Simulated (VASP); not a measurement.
Al7Tl, 8 atoms in the cell. It takes space group Pm-3m (No. 221, cubic). The conventional cell has a = 5.401 Å, b = 5.401 Å, c = 5.401 Å, α = 90.00°, β = 90.00°, γ = 90.00°. Al (site symmetry 4/mmm) has 4 Al at 2.70 Å and 2 Tl at 2.70 Å within 3.6 Å. Al (site symmetry 4/mmm) has 6 Al at 2.70 Å within 3.6 Å. Al (site symmetry m-3m) has 6 Al at 2.70 Å within 3.6 Å. Tl (site symmetry m-3m) has 6 Al at 2.70 Å within 3.6 Å. The cell was generated, and may not be a known phase.

```yaml
Program: VASP 6.6.1
Task: relaxation of cell and atoms
Functional: PBE
Potentials_or_basis: VASP PAW PBE potentials, release 64 (Al, Tl_d)
Cutoff: 500 eV
k_mesh: 4 × 4 × 4
Occupations: gaussian, width 0.1 eV
Spin: no spin polarisation
Dipole_correction: no
Further_INCAR_settings: ALGO = Normal; EDIFF = 1e-07; IBRION = 2; EDIFFG = -0.04; NSW = 90; ISIF = 3
```

Potentials or basis: VASP PAW PBE potentials, release 64 (Al, Tl_d).

Run with:

```sh
$ cat potpaw_PBE.64/Al/POTCAR potpaw_PBE.64/Tl_d/POTCAR > POTCAR
$ mpirun -np 1 vasp_std > vasp.out
```

Hardware: 1 thread of Intel Xeon 8481C, on a shared host.

Task: How long does it take, and how much memory?

Result: Wall time 93 s on 1 thread of Intel Xeon 8481C, with other jobs on the host, peak memory 0.25 GiB. Counts: scf iterations 26, k points 10, ion steps 2.
